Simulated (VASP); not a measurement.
Wanted: the native input for a VASP 6.6.1 run.

```
Task                   : single point
Functional             : PBE
Dispersion             : D3(BJ)
Potentials or basis    : VASP PAW PBE potentials, release 64 (S, Sn_d)
Cutoff                 : 400 eV
k mesh                 : 9 × 9 × 1
Occupations            : gaussian, width 0.02 eV
Spin                   : no spin polarisation
Dipole correction      : yes
Further INCAR settings : ALGO = Normal; EDIFF = 1e-06; NBANDS = 20; NELMDL = -8
```

The structure of SnS2 lies in POSCAR:

```
SnS2
1.0
    3.5180000000      0.0000000000      0.0000000000
   -1.7590000000      3.0466773705      0.0000000000
    0.0000000000      0.0000000000     31.9155374534
S Sn
2 1
Direct
    0.0000000000      0.0000000000      0.4535166283
    0.6666666667      0.3333333333      0.5465120856
    0.3333333333      0.6666666667      0.5000147042
```

One way to write it, as run:

INCAR

```
SYSTEM = SnS2
  ALGO = Normal
  DIPOL = 0.5 0.5 0.500
  EDIFF = 1E-6
  ENCUT = 400
  GGA = PE
  GGA_COMPAT = .False.
  IDIPOL = 3
  ISIF = 2
  ISMEAR = 0
  IVDW = 12
  LASPH = .True.
  LCHARG = .True.
  LDIPOL = .True.
  LELF = .True.
  LREAL = .False.
  LVACPOTAV = .True.
  LVHAR = .True.
  LWAVE = .False.
  NBANDS = 20
  NELM = 120
  NELMDL = -8
  PREC = Accurate
  SIGMA = 0.02
```

KPOINTS

```
k-points
0
Gamma
  9 9 1
  0 0 0
```

Potentials or basis: VASP PAW PBE potentials, release 64 (S, Sn_d).

Command:

```console
$ cat potpaw_PBE.64/S/POTCAR potpaw_PBE.64/Sn_d/POTCAR > POTCAR
$ mpirun -np 1 vasp_std > vasp.out
```

It gave:

```json
{
  "Largest force": "0.640 eV/Å",
  "Band gap on the k mesh": "1.68 eV, indirect (least direct gap 2.04 eV)",
  "Dispersion energy per atom": "-0.253 eV",
  "Ionisation potential of the upper face": "6.48 eV"
}
```

Caveat: spin-orbit coupling is left out, which moves the levels of the heavy elements.

Wall time 43 s on 1 thread of Intel(R) Xeon(R) 6975P-C (Granite Rapids), on a shared host, peak memory 0.35 GiB.
